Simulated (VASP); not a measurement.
Set up this calculation in VASP 6.6.1, as the native input.

- Task: single point
- Functional: PBE
- Potentials or basis: VASP PAW PBE potentials, release 64 (Pm)
- Cutoff: 600 eV
- k mesh: 8 × 8 × 8
- Occupations: gaussian, width 0.05 eV
- Spin: collinear spin, ferromagnetic start
- Starting moments: [5.55] μB
- Hubbard terms: Pm f U = 6.0 eV
- Dipole correction: no
- Further INCAR settings: ALGO = Normal; EDIFF = 1e-06; NBANDS = 18

The structure of Pm lies in POSCAR:

```
Pm
1.0
   -2.2896868300      2.2896868300      2.2896868300
    2.2896868300     -2.2896868300      2.2896868300
    2.2896868300      2.2896868300     -2.2896868300
Pm
1
Direct
    0.0000000000      0.0000000000      0.0000000000
```

This isn't the form of Pm at room conditions, which is double hcp.

The input as run:

INCAR

```
PREC = Accurate
ENCUT = 600
EDIFF = 1E-6
ISMEAR = 0
SIGMA = 0.05
LREAL = False
LASPH = True
NELM = 200
ALGO = Normal
ISIF = 2
LWAVE = False
LCHARG = False
ISPIN = 2
MAGMOM = 5.55
LORBIT = 11
LMAXMIX = 6
LDAU = True
LDAUTYPE = 2
LDAUL = 3
LDAUU = 6
LDAUJ = 0
LDAUPRINT = 1
GGA = PE
NBANDS = 18
GGA_COMPAT = False
```

KPOINTS

```
regular mesh
0
Gamma
  8 8 8
```

Potentials or basis: VASP PAW PBE potentials, release 64 (Pm).

Run with:

```sh
$ cat potpaw_PBE.64/Pm/POTCAR > POTCAR
$ mpirun -np 1 vasp_std > vasp.out
```

It gave:

| Property | Result |
| --- | --- |
| Pressure | -5.4 GPa |
| Net moment | 5.08 μB per cell |
| Site moments | Pm +4.36 μB |
| Valence electrons inside the program's atomic spheres | Pm 12.14 |

Caveat: the magnetic or orbital state may not be the lowest; the cell stands under tension; the U is typed as a test and isn't derived for this compound.

Wall time 85 s on 1 thread of Intel Xeon 8481C (shared host), peak memory 0.23 GiB.
